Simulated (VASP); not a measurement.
# Mo (Pm-3m) in VASP: notebook, part 2 of 2

VASP 6.6.1.

### 4 Electric field gradients, PBE

This run uses another cell than the first one, of 17.68 Å³/atom, 1.063 times its volume.

INCAR reads:

```
SYSTEM = Mo
ALGO = Normal
EDIFF = 1E-8
ENCUT = 520
GGA = PE
ISIF = 2
ISMEAR = -1
LASPH = .True.
LCHARG = .False.
LEFG = .True.
LREAL = .False.
LWAVE = .False.
NBANDS = 13
NELM = 60
PREC = Accurate
SIGMA = 0.03
```

KPOINTS reads:

```
k-points
0
Gamma
  12 12 12
  0 0 0
```

POSCAR reads:

```
Mo
1.0
    2.6048782310      0.0000000000      0.0000000000
    0.0000000000      2.6048782310      0.0000000000
    0.0000000000      0.0000000000      2.6048782310
Mo
1
Direct
    0.0000000000      0.0000000000      0.0000000000
```

Potentials or basis: VASP PAW PBE potentials, release 64 (Mo_sv).

Run with:

```
cat potpaw_PBE.64/Mo_sv/POTCAR > POTCAR
mpirun -np 1 vasp_std > vasp.out
```

OUTCAR:

```text
SYSTEM = Mo
   EDIFF = 1E-8
   ENCUT = 520
   GGA = PE
   ISIF = 2
   ISMEAR = -1
   LASPH = .True.
   LREAL = .False.
   NELM = 60
   PREC = Accurate

 ion  position               nearest neighbor table
   1  0.000  0.000  0.000-

  LATTYP: Found a simple cubic cell.
 ALAT       =     2.6048782310

  Lattice vectors:

 A1 = (   2.6048782310,   0.0000000000,   0.0000000000)
 A2 = (   0.0000000000,   2.6048782310,   0.0000000000)
 A3 = (   0.0000000000,   0.0000000000,   2.6048782310)

Analysis of symmetry for initial positions (statically):
=====================================================================
 Subroutine PRICEL returns:
 Original cell was already a primitive cell.

 Routine SETGRP: Setting up the symmetry group for a
 simple cubic supercell.

 Subroutine GETGRP returns: Found 48 space group operations
 (whereof 48 operations were pure point group operations)
 out of a pool of 48 trial point group operations.

The static configuration has the point symmetry O_h .

Analysis of symmetry for dynamics (positions and initial velocities):
=====================================================================
 Subroutine PRICEL returns:
 Original cell was already a primitive cell.

 Routine SETGRP: Setting up the symmetry group for a
 simple cubic supercell.

 Subroutine GETGRP returns: Found 48 space group operations
 (whereof 48 operations were pure point group operations)
 out of a pool of 48 trial point group operations.

The dynamic configuration has the point symmetry O_h .

 Subroutine INISYM returns: Found 48 space group operations
 (whereof 48 operations are pure point group operations),
 and found     1 'primitive' translations

[... 151 lines left out ...]
      3     -23.7962      2.00000
      4     -23.7962      2.00000
      5       4.1520      2.00000
      6       6.4720      2.00000
      7       6.4720      2.00000
      8      14.3966      0.00000
      9      14.3966      0.00000
     10      14.3966      0.00000
     11      26.0450      0.00000
     12      26.0450      0.00000
     13      26.0450      0.00000
[... 354 lines left out ...]
  band No.  band energies     occupation
      1     -50.1910      2.00000
      2     -25.0029      2.00000
      3     -24.7237      2.00000
      4     -23.5764      2.00000
      5       6.2733      2.00000
      6       7.9666      2.00000
      7      11.8565      0.00000
      8      12.3410      0.00000
      9      12.4358      0.00000
     10      14.4568      0.00000
     11      19.4573      0.00000
     12      25.1360      0.00000
     13      27.2976      0.00000

 [... further k-points ...]
[... 5 lines left out ...]
  --------------------------------------------------------------------------------------
  -------------------------------------------------------------------------------------
  Total        0.0486807      0.0486807      0.0486807      0.0000000      0.0000000     -0.0000000
  in kB        4.4127071      4.4127071      4.4127071      0.0000000      0.0000000     -0.0000000
  external PRESSURE =       4.4127071 kB  Pullay stress =       0.0000000 kB

 VOLUME and BASIS-vectors are now :
 -----------------------------------------------------------------------------
  energy-cutoff  :      520.00
  volume of cell :       17.68
      direct lattice vectors                 reciprocal lattice vectors
     2.604878231  0.000000000  0.000000000     0.383895104  0.000000000  0.000000000
     0.000000000  2.604878231  0.000000000     0.000000000  0.383895104  0.000000000
     0.000000000  0.000000000  2.604878231     0.000000000  0.000000000  0.383895104

 POSITION                                       TOTAL-FORCE (eV/Angst)
 -----------------------------------------------------------------------------------
      0.00000      0.00000      0.00000         0.000000      0.000000      0.000000
 -----------------------------------------------------------------------------------
    total drift:                                0.000000      0.000000      0.000000

  FREE ENERGIE OF THE ION-ELECTRON SYSTEM (eV)
  ---------------------------------------------------
  free  energy   TOTEN  =        -9.7901341648 eV

  energy  without entropy=       -9.7870108518  energy(sigma->0) =       -9.78857251

 Electric field gradients (V/A^2)
---------------------------------------------------------------------
 ion       V_xx      V_yy      V_zz      V_xy      V_xz      V_yz
---------------------------------------------------------------------
   1      -0.000     0.000     0.000     0.000     0.000    -0.000
---------------------------------------------------------------------

 Electric field gradients after diagonalization (V/A^2)
 (convention: |V_zz| > |V_xx| > |V_yy|)
----------------------------------------------------------------------
 ion       V_xx      V_yy      V_zz     asymmetry (V_yy - V_xx)/ V_zz
----------------------------------------------------------------------
   1       0.000    -0.000     0.000      -0.216
----------------------------------------------------------------------

           NMR quadrupolar parameters

 Cq : quadrupolar parameter    Cq=e*Q*V_zz/h
 eta: asymmetry parameters     (V_yy - V_xx)/ V_zz
 Q  : nuclear electric quadrupole moment in mb (millibarn)
----------------------------------------------------------------------
 ion       Cq(MHz)       eta       Q (mb)
----------------------------------------------------------------------
   1       0.000      -0.216       1.000
----------------------------------------------------------------------
```

OSZICAR:

```text
N       E                     dE             d eps       ncg     rms          rms(c)
DAV:   1     0.939101885131E+02    0.93910E+02   -0.80434E+03  2228   0.109E+03
DAV:   2    -0.907591689824E+01   -0.10299E+03   -0.98696E+02  2459   0.303E+02
DAV:   3    -0.102186465844E+02   -0.11427E+01   -0.11396E+01  2539   0.325E+01
DAV:   4    -0.102216065005E+02   -0.29599E-02   -0.29599E-02  2384   0.200E+00
DAV:   5    -0.102216287828E+02   -0.22282E-04   -0.22282E-04  2559   0.154E-01    0.118E+01
DAV:   6    -0.983410659172E+01    0.38752E+00   -0.53404E-01  2219   0.852E+00    0.368E+00
DAV:   7    -0.979183378225E+01    0.42273E-01   -0.92046E-02  2354   0.339E+00    0.772E-01
DAV:   8    -0.979010383192E+01    0.17300E-02   -0.37334E-03  2234   0.760E-01    0.648E-02
DAV:   9    -0.979013186647E+01   -0.28035E-04   -0.62133E-05  2614   0.102E-01    0.448E-02
DAV:  10    -0.979013398752E+01   -0.21211E-05   -0.16660E-05  2279   0.482E-02    0.366E-03
DAV:  11    -0.979013426959E+01   -0.28207E-06   -0.22018E-07  2459   0.589E-03    0.115E-03
DAV:  12    -0.979013414901E+01    0.12059E-06   -0.18033E-08  2369   0.160E-03    0.158E-04
DAV:  13    -0.979013416345E+01   -0.14443E-07   -0.24272E-10  1137   0.149E-04    0.233E-05
DAV:  14    -0.979013416476E+01   -0.13079E-08   -0.41740E-11  1117   0.806E-05
   1 F= -.97901342E+01 E0= -.97885725E+01  d E =-.312331E-02
```

stdout:

```text
POSCAR found type information on POSCAR Mo
 POSCAR found :  1 types and       1 ions
 scaLAPACK will be used
 LDA part: xc-table for (Slater+PW92), standard interpolation
 POSCAR, INCAR and KPOINTS ok, starting setup
 FFT: planning ... GRIDC
 FFT: planning ... GRID_SOFT
 FFT: planning ... GRID
 WAVECAR not read
 entering main loop
ion   1
```

It took 30 s on 1 thread of Intel Xeon 8259CL, shared host; peak memory 0.13 GiB.

What came out:

- Free energy: -9.7901 eV
- Pressure: 0.4 GPa
- Band gap on the k mesh: zero (band 7 reaches 11.95 eV, above the bottom of band 8 at 9.81 eV)

Caveat: without QUAD_EFG the Cq values of the log hold for a quadrupole moment of 1 mb, not for the nuclei.
